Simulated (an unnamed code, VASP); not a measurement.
# ScAl3 in VASP and in the unnamed code

Contents of INCAR:

```
ALGO = Fast
EDIFF = 1E-7
ENCUT = 520
GGA = PE
ISIF = 2
ISMEAR = 0
LASPH = T
LCHARG = T
LELF = T
LREAL = F
LVHAR = T
LWAVE = F
NBANDS = 18
NELM = 60
PREC = Accurate
SIGMA = 0.15
```

KPOINTS

```
k-points
0
Gamma
  12 12 12
```

POSCAR

```
ScAl3
1.0
    4.1147720145     -0.0552679021     -0.0048311319
   -0.0552679021      4.1169054283      0.0183339751
   -0.0048311319      0.0183339751      4.0859516259
Sc Al
1 3
Direct
   -0.0003026693     -0.0055626897      0.0043191900
    0.5019228221     -0.0034738077      0.5003831955
   -0.0056722539      0.5079042476      0.5084152963
    0.5040521011      0.5011322498     -0.0131176819
```

Input for the unnamed code:

```yaml
crystal:
  lattice:
    - [4.1147720145, -0.0552679021, -0.0048311319]
    - [-0.0552679021, 4.1169054283, 0.0183339751]
    - [-0.0048311319, 0.0183339751, 4.0859516259]
  atoms:
    - { symbol: Sc, position: [-0.0003026693, -0.0055626897, 0.00431919] }
    - { symbol: Al, position: [0.5019228221, -0.0034738077, 0.5003831955] }
    - { symbol: Al, position: [-0.0056722539, 0.5079042476, 0.5084152963] }
    - { symbol: Al, position: [0.5040521011, 0.5011322498, -0.0131176819] }
basis:
  ecutwfc: 420
kpoints:
  mp_grid: { grid: [12, 12, 12] }
hamiltonian:
  xc: pbe
scf:
  occupations: { method: gaussian, width: 0.15 }
output:
  forces: true
  stress: true
  eigenvalues: true
```

Change from the starting cell: all atoms moved at random (sigma 0.03 Å a component), cell strained at random (sigma 0.01).

Alike in both runs: task single point; functional PBE; k mesh 12 × 12 × 12; occupations gaussian, width 0.15 eV; no spin polarisation.

|  | VASP | unnamed code |
| --- | --- | --- |
| version | VASP 6.6.1 | unnamed code |
| potentials or method | VASP PAW PBE potentials, release 64 (Sc_sv, Al) | scalar-relativistic, plane waves, PAW |
| plane-wave cutoff (eV) | 520 | 420 |
| valence electrons in the cell | 20 | 20 |

|  | VASP | unnamed code | unnamed code less VASP |
| --- | --- | --- | --- |
| gap on the k mesh at the Fermi level (eV) | none | none | - |
| pressure (GPa) | 0.3 | 0.3 | -0.02 |
| traceless stress, the component that is largest in VASP (GPa) | 1.80 | 1.80 | -0.001 |
| rms of the force components (eV/Å) | 0.203 | 0.203 | -0.0005 |

Atom by atom the forces differ by 0.001 eV/Å (rms over components). A gap of «none» marks a metal or a gap that the smearing closes.

Run times:

|  | VASP | unnamed code |
| --- | --- | --- |
| wall time | not given | 12 s |
| run on | 1 core | 2 threads |
| processor | AMD EPYC 9R14 (Zen 4) | AMD EPYC 9R45 (Zen 5) |
| launch command | `mpirun -np 1 vasp_std > vasp.out` | `dft run input.yaml --threads 2 --pin off --max-ram 5120MiB --backend cpu --events-out ev --progress --plain --runs-dir out` |

Each run was timed once on a shared host, so it is rough. A run may also have computed things that aren't shown. The unnamed code was a development build.
